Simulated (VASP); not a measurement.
PbS, 2 atoms in the cell. It takes space group Fm-3m (No. 225, cubic). The conventional cell has a = 6.092 Å, b = 6.092 Å, c = 6.092 Å, α = 90.00°, β = 90.00°, γ = 90.00°. Pb (site symmetry m-3m) has 6 S at 3.05 Å within 4.0 Å. S (site symmetry m-3m) has 6 Pb at 3.05 Å within 4.0 Å. 

```yaml
Program: VASP 6.6.1
Task: single point
Functional: r2SCAN
Potentials_or_basis: VASP PAW PBE potentials, release 64 (Pb_d, S)
Cutoff: 550 eV
k_mesh: 6 × 6 × 6
Occupations: gaussian, width 0.01 eV
Spin: no spin polarisation
Dipole_correction: no
Further_INCAR_settings: ALGO = Normal; EDIFF = 1e-06; NBANDS = 17
```

Potentials or basis: VASP PAW PBE potentials, release 64 (Pb_d, S).

Run with:

```bash
$ cat potpaw_PBE.64/Pb_d/POTCAR potpaw_PBE.64/S/POTCAR > POTCAR
$ cp INCAR.step1 INCAR
$ mpirun -np 1 vasp_std > vasp.out
$ cp INCAR.step2 INCAR
$ mpirun -np 1 vasp_std > vasp.out
```

Hardware: 1 thread of Intel Xeon 8259CL, with other jobs on the host.

Question: Estimate the wall time of this run.

Answer: Wall time 83 s on 1 thread of Intel Xeon 8259CL, with other jobs on the host, peak memory 0.22 GiB. Counts: k points 16.
